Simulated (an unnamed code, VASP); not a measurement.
## Two plane-wave programs on Sr

```
CELL_PARAMETERS angstrom
-3.97453 3.97453 3.74048
3.97453 -3.97453 3.74048
3.97453 3.97453 -3.74048
ATOMIC_POSITIONS crystal
Sr 0.17730 0.67730 0.85460
Sr 0.82270 0.32270 0.14540
Sr 0.67730 0.82270 0.50000
Sr 0.32270 0.17730 0.50000
```

Alike in both runs: task single point; functional PBE; k mesh 8 × 8 × 8; occupations gaussian, width 0.1 eV; no spin polarisation.

```csv
,VASP,unnamed code
version,VASP 6.6.1,unnamed code
potentials or method,"VASP PAW PBE potentials, release 64 (Sr_sv)","scalar-relativistic, plane waves, PAW"
plane-wave cutoff (eV),520,420
valence electrons in the cell,40,40
```

```tsv
	VASP	unnamed code	unnamed code less VASP
gap on the k mesh at the Fermi level (eV)	none	none	-
pressure (GPa)	-0.1	-0.1	0.00
traceless stress, the component that is largest in VASP (GPa)	-0.81	-0.81	+0.002
rms of the force components (eV/Å)	0.054	0.054	+0.0003
```

Atom by atom the forces differ by 0.000 eV/Å (rms over components). A gap of «none» marks a metal or a gap that the smearing closes. The functional is the same, so the differences come from potentials, cutoffs and numerics.

How long it took:

|  | VASP | unnamed code |
| --- | --- | --- |
| wall time | not given | 9 s |
| run on | 1 core | 1 thread |
| processor | Intel Xeon Platinum 8488C (Sapphire Rapids) | not recorded |
| launch command | `mpirun -np 1 vasp_std > vasp.out` | `dft run input.yaml --threads 1 --pin off --max-ram 1331MiB --backend cpu --events-out ev --progress --plain --runs-dir out` |

Each run was timed once on a shared host, so it is rough. A time includes anything else that the run computed. The unnamed code was a development build.
